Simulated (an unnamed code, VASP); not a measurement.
**ZnO5: VASP beside the unnamed code**

Contents of INCAR:

```
SYSTEM = ZnO5
PREC     = Accurate       ! precision mode
ENCUT    = 520            ! plane-wave cutoff, eV
EDIFF    = 1E-7           ! SCF threshold, eV
ISMEAR   = 0              ! smearing method
SIGMA    = 0.1            ! smearing width, eV
LREAL    = .FALSE.        ! projectors in reciprocal space
LASPH    = .TRUE.         ! aspherical terms in the spheres
NELM     = 150            ! most SCF steps
ALGO     = Normal         ! electronic algorithm
ISIF     = 2              ! what is computed and relaxed
LWAVE    = .FALSE.        ! write WAVECAR
LCHARG   = .FALSE.        ! write CHGCAR
ISPIN    = 2              ! spin polarisation
MAGMOM   = 0 1 1 1 1 1    ! initial moments
LORBIT   = 11             ! projections on sites
GGA      = PE             ! functional
NBANDS   = 34             ! bands
```

The input KPOINTS:

```
regular mesh
0
G
  6 6 2
  0 0 0
```

Contents of POSCAR:

```
ZnO5
1.0
    2.6425274500      0.0000000000      0.0000000000
   -1.3212637300      2.2884959100      0.0000000000
    0.0000000000      0.0000000000     13.2229062600
Zn O
1 5
Direct
    0.0000000000      0.0000000000      0.0000000000
    0.6666666700      0.3333333300      0.1697627500
    0.0000000000      0.0000000000      0.3333671700
    0.6666666700      0.3333333300      0.5000000000
    0.0000000000      0.0000000000      0.6666328300
    0.6666666700      0.3333333300      0.8302372500
```

Input for the unnamed code:

```yaml
crystal:
  lattice:
    - [2.64252745, 0.0, 0.0]
    - [-1.32126373, 2.28849591, 0.0]
    - [0.0, 0.0, 13.22290626]
  atoms:
    - { symbol: Zn, position: [0.0, 0.0, 0.0] }
    - { symbol: O, position: [0.66666667, 0.33333333, 0.16976275], spin: 1.0 }
    - { symbol: O, position: [0.0, 0.0, 0.33336717], spin: 1.0 }
    - { symbol: O, position: [0.66666667, 0.33333333, 0.5], spin: 1.0 }
    - { symbol: O, position: [0.0, 0.0, 0.66663283], spin: 1.0 }
    - { symbol: O, position: [0.66666667, 0.33333333, 0.83023725], spin: 1.0 }
basis:
  ecutwfc: 420
kpoints:
  mp_grid: { grid: [6, 6, 2] }
hamiltonian:
  xc: pbe
scf:
  occupations: { method: gaussian, width: 0.1 }
  lower_state_search: "off"
output:
  forces: true
  stress: true
  eigenvalues: true
  populations: true
magnetization:
  spin_polarized: true
```

Alike in both runs: task single point; functional PBE; k mesh 6 × 6 × 2; occupations gaussian, width 0.1 eV; collinear spin.

|  | VASP | unnamed code |
| --- | --- | --- |
| version | VASP 6.6.1 | unnamed code |
| potentials or method | VASP PAW PBE potentials, release 64 (Zn, O) | scalar-relativistic, plane waves, PAW |
| plane-wave cutoff (eV) | 520 | 420 |
| valence electrons in the cell | 42 | 42 |

The unnamed code gave:

* gap on the k mesh at the Fermi level (eV): none
* pressure (GPa): -7.0
* traceless stress, the component that is largest in VASP (GPa): -4.99
* rms of the force components (eV/Å): 0.320
* net moment per atom (μB): 1.51
* size of the moment on the site where the two differ most (μB): 1.98

Problem. What did VASP give for the same quantities?

Solution. gap on the k mesh at the Fermi level (eV): none; pressure (GPa): -7.2; traceless stress, the component that is largest in VASP (GPa): -4.99; rms of the force components (eV/Å): 0.317; net moment per atom (μB): 1.51; size of the moment on the site where the two differ most (μB): 1.70.

Site moments also hang on the region over which each program counts them. Atom by atom the forces differ by 0.003 eV/Å (rms over components). A gap of «none» marks a metal or a gap that the smearing closes. With one functional, cell and mesh, what is left measures potentials, basis and numerics.

The k mesh is coarse, so the values compare programs but aren't converged.

Time and hardware:

- unnamed code: 20 s of wall time on 1 thread of an Arm Neoverse N1, started by `dft run input.yaml --threads 1 --pin off --max-ram 2560MiB --backend cpu --events-out ev --progress --plain --runs-dir out`.

Each time is that of a single run on a host shared with other jobs, which can slow it. A run may also have computed things that aren't shown. The unnamed code was a development build.
